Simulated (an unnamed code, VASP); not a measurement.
**MgZr2N in VASP and in the unnamed code**

INCAR

```
SYSTEM = MgZr2N
ALGO = Normal
EDIFF = 1E-7
EDIFFG = -0.04
ENCUT = 840
GGA = PE
GGA_COMPAT = .FALSE.
IBRION = 2
ISIF = 3
ISMEAR = 0
LASPH = .TRUE.
LCHARG = .FALSE.
LREAL = .FALSE.
LWAVE = .FALSE.
NELM = 120
NELMIN = 4
NSW = 90
PREC = Accurate
SIGMA = 0.1
```

File KPOINTS:

```
k-points
0
G
  6 6 4
  0 0 0
```

Contents of POSCAR:

```
MgZr2N
1.0
    3.9208415000      0.0000000000      0.0000000000
   -1.9604207500      3.3955483400      0.0000000000
    0.0000000000      0.0000000000      4.8204134200
Mg Zr N
1 2 1
Direct
    0.0000000000      0.0000000000      0.0625436200
    0.3333333300      0.6666666700      0.1181884600
    0.6666666700      0.3333333300      0.1181884600
    0.0000000000      0.0000000000      0.7003074800
```

Input for the unnamed code:

```yaml
crystal:
  lattice:
    - [3.9208415, 0.0, 0.0]
    - [-1.96042075, 3.39554834, 0.0]
    - [0.0, 0.0, 4.82041342]
  atoms:
    - { symbol: Mg, position: [0.0, 0.0, 0.06254362] }
    - { symbol: Zr, position: [0.33333333, 0.66666667, 0.11818846] }
    - { symbol: Zr, position: [0.66666667, 0.33333333, 0.11818846] }
    - { symbol: "N", position: [0.0, 0.0, 0.70030748] }
basis:
  ecutwfc: 420
kpoints:
  mp_grid: { grid: [6, 6, 4] }
hamiltonian:
  xc: pbe
scf:
  occupations: { method: gaussian, width: 0.1 }
  lower_state_search: "off"
output:
  forces: true
  stress: true
  eigenvalues: true
relax:
  adjacent_minimum: "off"
  f_tol: 0.04
  max_steps: 70
  cell: { stress_tol: 0.4 }
```

Alike in both runs: task relaxation of cell and atoms; functional PBE; k mesh 6 × 6 × 4; occupations gaussian, width 0.1 eV; no spin polarisation.

|  | VASP | unnamed code |
| --- | --- | --- |
| version | VASP 6.6.1 | unnamed code |
| potentials or method | VASP PAW PBE potentials, release 64 (Mg_sv, Zr_sv, N), cutoff 840 eV | scalar-relativistic, plane waves, PAW |
| valence electrons in the cell | 39 | 39 |

```csv
,VASP,unnamed code,unnamed code less VASP
"gap on the k mesh at the Fermi level, each at its own relaxed structure (eV)",none,none,-
relaxed volume (Å³/atom),21.52,17.78,-3.750
relaxed length of the cell vector where the two differ most in proportion (Å),5.135,4.588,-0.5472
```

A gap of «none» marks a metal or a gap that the smearing closes. One of these differences is far larger than is usual between the two programs; its cause wasn't traced.

Noted on VASP's run: the volume moved by over 15 %.

How long it took:

- unnamed code: 70 s of wall time on 1 thread of an Arm Neoverse V1, started by `dft run input.yaml --threads 1 --pin off --max-ram 2560MiB --backend cpu --events-out ev --progress --plain --runs-dir out`.

Each run was timed once on a shared host, so it is rough. The unnamed code's time covers its whole relaxation, of 18 steps. The unnamed code was a development build. These times show the scale of the cost.
